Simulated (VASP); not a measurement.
# Si (Fd-3m) in VASP: further runs, part 2 of 2

VASP 6.6.1. Earlier steps stand in the parts before.

### Step 4. Single point, r2SCAN

This run uses another cell than the first one, of 20.17 Å³/atom.

POSCAR

```
Si
1.0
    0.0000000000      2.7221054792      2.7221054792
    2.7221054792      0.0000000000      2.7221054792
    2.7221054792      2.7221054792      0.0000000000
Si
2
Direct
    0.0000000000      0.0000000000      0.0000000000
    0.2500000000      0.2500000000      0.2500000000
```

INCAR.step1

```
PREC = Accurate
ENCUT = 550
ISMEAR = 0
SIGMA = 0.02
LREAL = False
LASPH = True
NELM = 120
NBANDS = 11
GGA = PE
ALGO = Normal
EDIFF = 1E-5
LWAVE = True
LCHARG = False
GGA_COMPAT = False
```

INCAR.step2

```
PREC = Accurate
ENCUT = 550
EDIFF = 1E-6
ISMEAR = 0
SIGMA = 0.02
LREAL = False
LASPH = True
NELM = 120
ALGO = Normal
ISIF = 2
LWAVE = False
LCHARG = False
METAGGA = R2SCAN
LMIXTAU = True
NBANDS = 11
ISTART = 1
GGA_COMPAT = False
```

KPOINTS

```
Automatic mesh
0
Gamma
  10 10 10
```

Potentials or basis: VASP PAW PBE potentials, release 64 (Si).

Command:

```bash
cat potpaw_PBE.64/Si/POTCAR > POTCAR
cp INCAR.step1 INCAR
mpirun -np 1 vasp_std > vasp.out
cp INCAR.step2 INCAR
mpirun -np 1 vasp_std > vasp.out
```

OUTCAR:

```text
PREC = Accurate
   ENCUT = 550
   EDIFF = 1E-6
   ISMEAR = 0
   LREAL = False
   LASPH = True
   NELM = 120
   ISIF = 2
   METAGGA = R2SCAN
   ISTART = 1

 ion  position               nearest neighbor table
   1  0.000  0.000  0.000-   2 2.36   2 2.36   2 2.36   2 2.36
   2  0.250  0.250  0.250-   1 2.36   1 2.36   1 2.36   1 2.36

  LATTYP: Found a face centered cubic cell.
 ALAT       =     5.4442109584

  Lattice vectors:

 A1 = (   0.0000000000,   2.7221054792,   2.7221054792)
 A2 = (   2.7221054792,   0.0000000000,   2.7221054792)
 A3 = (   2.7221054792,   2.7221054792,   0.0000000000)

Analysis of symmetry for initial positions (statically):
=====================================================================
 Subroutine PRICEL returns:
 Original cell was already a primitive cell.

 Routine SETGRP: Setting up the symmetry group for a
 face centered cubic supercell.

 Subroutine GETGRP returns: Found 48 space group operations
 (whereof 24 operations were pure point group operations)
 out of a pool of 48 trial point group operations.

The static configuration has the point symmetry T_d .
 The point group associated with its full space group is O_h .

[... 166 lines left out ...]
 fundamental gap:      0.7929927808
 Fermi energy:         5.7976866879

 k-point     1 :       0.0000    0.0000    0.0000
  band No.  band energies     occupation
      1      -6.8110      2.00000
      2       5.6622      2.00000
      3       5.6622      2.00000
      4       5.6622      2.00000
      5       8.4173      0.00000
      6       8.4173      0.00000
      7       8.4173      0.00000
      8       9.5595      0.00000
      9      13.7853      0.00000
     10      13.7853      0.00000
     11      14.3312      0.00000
[... 309 lines left out ...]
 k-point    24 :       0.4000    0.3000    0.0000
  band No.  band energies     occupation
      1      -4.5484      2.00000
      2       0.0438      2.00000
      3       2.6902      2.00000
      4       3.1097      2.00000
      5       6.9305      0.00000
      6       8.1857      0.00000
      7      13.0973      0.00000
      8      13.1879      0.00000
      9      16.7066      0.00000
     10      17.1975      0.00000
     11      18.5886      0.00000

 [... further k-points ...]
[... 5 lines left out ...]
  --------------------------------------------------------------------------------------
  -------------------------------------------------------------------------------------
  Total       -0.0594604     -0.0594604     -0.0594604     -0.0000000      0.0000000      0.0000000
  in kB       -2.3615289     -2.3615289     -2.3615289     -0.0000000      0.0000000      0.0000000
  external PRESSURE =      -2.3615289 kB  Pullay stress =       0.0000000 kB

 VOLUME and BASIS-vectors are now :
 -----------------------------------------------------------------------------
  energy-cutoff  :      550.00
  volume of cell :       40.34
      direct lattice vectors                 reciprocal lattice vectors
     0.000000000  2.722105479  2.722105479    -0.183681347  0.183681347  0.183681347
     2.722105479  0.000000000  2.722105479     0.183681347 -0.183681347  0.183681347
     2.722105479  2.722105479  0.000000000     0.183681347  0.183681347 -0.183681347

 POSITION                                       TOTAL-FORCE (eV/Angst)
 -----------------------------------------------------------------------------------
      0.00000      0.00000      0.00000         0.000000      0.000000      0.000000
      1.36105      1.36105      1.36105        -0.000000     -0.000000     -0.000000
 -----------------------------------------------------------------------------------
    total drift:                                0.000000     -0.000000     -0.000000

  FREE ENERGIE OF THE ION-ELECTRON SYSTEM (eV)
  ---------------------------------------------------
  free  energy   TOTEN  =       -17.5496529018 eV

  energy  without entropy=      -17.5496529018  energy(sigma->0) =      -17.54965290
```

OUTCAR.step1:

```text
PREC = Accurate
   ENCUT = 550
   ISMEAR = 0
   LREAL = False
   LASPH = True
[... 560 lines left out ...]
      0.00000      0.00000      0.00000        -0.000000     -0.000000     -0.000000
      1.36105      1.36105      1.36105         0.000000      0.000000      0.000000
 -----------------------------------------------------------------------------------
    total drift:                               -0.000000     -0.000000     -0.000000

  FREE ENERGIE OF THE ION-ELECTRON SYSTEM (eV)
  ---------------------------------------------------
  free  energy   TOTEN  =       -10.8471421732 eV

  energy  without entropy=      -10.8471421732  energy(sigma->0) =      -10.84714217
```

OSZICAR.step1:

```text
N       E                     dE             d eps       ncg     rms          rms(c)
DAV:   1     0.624166802995E+01    0.62417E+01   -0.32817E+03  1034   0.589E+02
DAV:   2    -0.104997319642E+02   -0.16741E+02   -0.16141E+02  1326   0.857E+01
DAV:   3    -0.110186521538E+02   -0.51892E+00   -0.51718E+00  1288   0.126E+01
DAV:   4    -0.110229724358E+02   -0.43203E-02   -0.43196E-02  1205   0.142E+00
DAV:   5    -0.110230168531E+02   -0.44417E-04   -0.44417E-04  1341   0.141E-01    0.483E+00
DAV:   6    -0.109014213579E+02    0.12160E+00   -0.69156E-02  1172   0.108E+00    0.294E+00
DAV:   7    -0.108456496011E+02    0.55772E-01   -0.13381E-01  1177   0.162E+00    0.178E-01
DAV:   8    -0.108469100760E+02   -0.12605E-02   -0.58909E-03  1184   0.414E-01    0.804E-02
DAV:   9    -0.108471166472E+02   -0.20657E-03   -0.19797E-04  1259   0.862E-02    0.591E-02
DAV:  10    -0.108471416042E+02   -0.24957E-04   -0.21627E-05  1219   0.269E-02    0.553E-03
DAV:  11    -0.108471421732E+02   -0.56897E-06   -0.19366E-06   748   0.738E-03
   1 F= -.10847142E+02 E0= -.10847142E+02  d E =-.632967E-29
```

Wall time 2 min (1 thread of Intel Xeon 8481C, shared host); peak memory 0.17 GiB.

Results:

* Free energy: -17.5497 eV
* Pressure: -0.2 GPa
* Band gap on the k mesh: 0.79 eV (least direct gap 2.76 eV)

Caveat: the PAW data sets were made with another functional, which shifts forces and pressure a little. A k mesh can miss the band edges.

### Step 5. Overview

| task | cell | k mesh | gap on the mesh (eV) | pressure (GPa) |
| --- | --- | --- | --- | --- |
| relaxation of cell and atoms | relaxed from a = 3.840 Å, angles 60.0°, 2 atoms | 10 × 10 × 10 | 0.79 | 0.0 |
| single point | a = 3.850 Å, angles 60.0°, 2 atoms | 8 × 8 × 8 | 0.83 | -0.2 |
| single point | a = 3.850 Å, angles 60.0°, 2 atoms | 10 × 10 × 10 | 0.79 | -0.2 |

Alike in all rows: level r2SCAN; potentials or basis VASP PAW PBE potentials, release 64 (Si); no spin polarisation; cutoff (eV) 550; smearing gaussian 0.02 eV.

Caveats: the PAW data sets were made with another functional, which shifts forces and pressure a little.

Total energies depend on the potentials used, so only differences within one code and one set of settings carry meaning.
